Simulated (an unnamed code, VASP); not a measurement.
# One calculation of NaF, two programs

INCAR

```
SYSTEM = NaF
ALGO = Normal
EDIFF = 1E-6
EDIFFG = -0.002
ENCUT = 520
GGA = PS
IBRION = 2
ISIF = 2
ISMEAR = 0
LASPH = .True.
LCHARG = .False.
LREAL = .False.
LWAVE = .False.
NELM = 60
NSW = 50
PREC = Accurate
SIGMA = 0.01
```

Contents of KPOINTS:

```
k-points
0
Gamma
  10 10 10
  0 0 0
```

Contents of POSCAR:

```
NaF
1.0
   -0.0115754907      2.3093103883      2.3093103883
    2.3093103883     -0.0115754907      2.3093103883
    2.3093103883      2.3093103883     -0.0115754907
Na F
1 1
Direct
    0.0000000000      0.0000000000      0.0000000000
    0.5000000000      0.5000000000      0.5000000000
```

Input for the unnamed code:

```yaml
crystal:
  lattice:
    - [-0.01157549067, 2.30931038828, 2.30931038828]
    - [2.30931038828, -0.01157549067, 2.30931038828]
    - [2.30931038828, 2.30931038828, -0.01157549067]
  atoms:
    - { symbol: Na, position: [0.0, 0.0, 0.0] }
    - { symbol: F, position: [0.5, 0.5, 0.5] }
kpoints:
  mp_grid: { grid: [10, 10, 10] }
scf:
  occupations: { method: fixed }
  convergence: { dr2_threshold: 1.0e-10 }
hamiltonian:
  xc: pbesol
  pseudopotentials: { kind: paw }
output:
  forces: true
  stress: true
  eigenstates:
    kpoints:
      - [0.0, 0.0, 0.0]
      - [-0.5, 0.0, -0.5]
      - [0.0, -0.5, -0.5]
      - [-0.5, -0.5, 0.0]
      - [-0.5, 0.0, 0.0]
      - [0.0, -0.5, 0.0]
      - [0.0, 0.0, -0.5]
      - [-0.5, -0.5, -0.5]
relax:
  f_tol: 0.002
  max_steps: 30
```

Change from the starting cell: equal xy, yz and zx engineering shears of -0.5 %, PAW files.

Alike in both runs: task relaxation of the atoms; functional PBEsol; k mesh 10 × 10 × 10; no spin polarisation.

```csv
,VASP,unnamed code
version,VASP 6.6.1,unnamed code
potentials or method,"VASP PAW PBE potentials, release 64 (Na_pv, F)","PAW with the unnamed code's default frozen-core files, scalar-relativistic"
plane-wave cutoff (eV),520,420
occupations,"gaussian, width 0.01 eV",fixed
valence electrons in the cell,14,16
```

The unnamed code gave:

| Quantity | Value |
| --- | --- |
| gap on the k mesh at the Fermi level, each at its own relaxed structure (eV) | 6.18 |

Question: Which values does VASP return?

Answer: gap on the k mesh at the Fermi level, each at its own relaxed structure (eV): 6.16.

VASP's potentials were made for PBE, not for PBEsol. VASP's potentials hold 14 valence electrons a cell and the unnamed code's 16, so a difference there can come from the potentials and not from the codes.

Noted on VASP's run: the relaxation stopped at its first step, so nothing moved.

Time and hardware:

|  | unnamed code | VASP |
| --- | --- | --- |
| wall time | 1.7 s | not given |
| run on | 1 thread | 1 core |
| processor | Intel Xeon 6975P-C (Granite Rapids) | Intel Xeon 8481C |
| launch command | `dft run input.yaml --threads 1 --pin off --max-ram 3072MiB --backend cpu --events-out ev --progress --plain --runs-dir out` | `mpirun -np 1 vasp_std > vasp.out` |

Each run was timed once on a host shared with other jobs, which can slow it. The unnamed code's time covers its whole relaxation. The unnamed code was a development build.
